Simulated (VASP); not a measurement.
Crystal: Sn2F.

```
CELL_PARAMETERS angstrom
5.11283 0.00000 0.00000
-2.55642 4.42784 0.00000
0.00000 0.00000 2.90371
ATOMIC_POSITIONS crystal
Sn 0.66667 0.33333 0.50000
Sn 0.33333 0.66667 0.50000
F 0.00000 0.00000 0.00000
```

The cell was generated, and may not be a known phase.

- Program: VASP 6.6.1
- Task: relaxation of cell and atoms
- Functional: PBE
- Potentials or basis: VASP PAW PBE potentials, release 64 (Sn_d, F)
- Cutoff: 600 eV
- k mesh: 6 × 6 × 6
- Occupations: gaussian, width 0.1 eV
- Spin: no spin polarisation

At the start: pressure 0.8 GPa; volume 21.91 Å³/atom.

Q: Where does the relaxation end?

A: Over 5 steps the energy falls by 63.0 meV/atom and the volume is 22.18 Å³/atom (+1.2 %); space group P6/mmm (No. 191, to 0.1 Å) before and after.

The path:
```csv
step,energy change (eV),largest force (eV/Å),pressure (GPa),volume (Å³)
1,0.0000,0.0000,0.76,65.74
2,-0.1566,0.0000,-0.29,66.60
3,-0.1855,0.0000,-0.47,66.93
4,-0.1886,0.0000,-0.35,67.07
5,-0.1890,0.0000,0.11,66.53
```

Final structure:
```yaml
crystal:
  lattice:
    - [4.90967, 0.00000, 0.00000]
    - [-2.45483, 4.25190, 0.00000]
    - [0.00000, 0.00000, 3.18690]
  atoms:
    - { symbol: Sn, position: [0.66667, 0.33333, 0.50000] }
    - { symbol: Sn, position: [0.33333, 0.66667, 0.50000] }
    - { symbol: F, position: [0.00000, 0.00000, 0.00000] }
```

Caveat: the k points lie up to 0.33 Å⁻¹ apart in the final cell, too coarse for converged energies and pressures of a metal.

Run time: the PBE cell relaxation behind this (3 atoms in its input) needed 1.7 min of wall time on one MPI rank of Intel Xeon Platinum 8559C (Emerald Rapids). Command: `mpirun -np 1 vasp_std > vasp.out`. The host was shared, so the time is rough.
